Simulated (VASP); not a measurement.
## In3As: single point with r2SCAN+D3(BJ)

In3As:

```
As In
1.0
     5.68857    0.00000    0.00000
     0.00000    5.68857    0.00000
     0.00000    0.00000    5.68857
As In
1 3
Direct
  0.00000 0.00000 0.00000
  0.50000 0.00000 0.00000
  0.00000 0.00000 0.50000
  0.00000 0.50000 0.00000
```

```json
{
  "Program": "VASP 6.6.1",
  "Task": "single point",
  "Functional": "r2SCAN",
  "Dispersion": "D3(BJ)",
  "Potentials or basis": "VASP PAW PBE potentials, release 64 (As, In_d)",
  "Cutoff": "550 eV",
  "k mesh": "4 × 4 × 4",
  "Occupations": "fermi-dirac, width 0.02 eV",
  "Spin": "no spin polarisation",
  "Dipole correction": "no",
  "Further INCAR settings": "ALGO = Normal; EDIFF = 1e-06; NBANDS = 30"
}
```

- Pressure: 0.0 GPa
- Band gap on the k mesh: zero (bands 22 and 23 overlap by 1.69 eV)
- Dispersion energy per atom: -0.097 eV

Levels at points of the mesh, in eV from the Fermi level:
```
           k point  band 20  band 21  band 22  band 23  band 24  band 25
(0.00, 0.00, 0.00)    -3.47    -3.47    -3.47     2.50     2.50     2.50
(0.50, 0.00, 0.00)    -3.25    -3.25     1.25     1.47     1.47     1.78
(0.50, 0.50, 0.00)    -3.03    -0.86     1.66     1.66     1.74     1.74
(0.50, 0.50, 0.50)    -0.63    -0.63    -0.63     2.00     2.00     2.00
```

Run time: 5.8 min on 1 thread of Intel Xeon 8481C, on a shared host, peak memory 0.38 GiB.

Caveat: three body term missing; the PAW data sets were made with another functional, which shifts forces and pressure a little; spin-orbit coupling is left out, which moves the levels of the heavy elements.
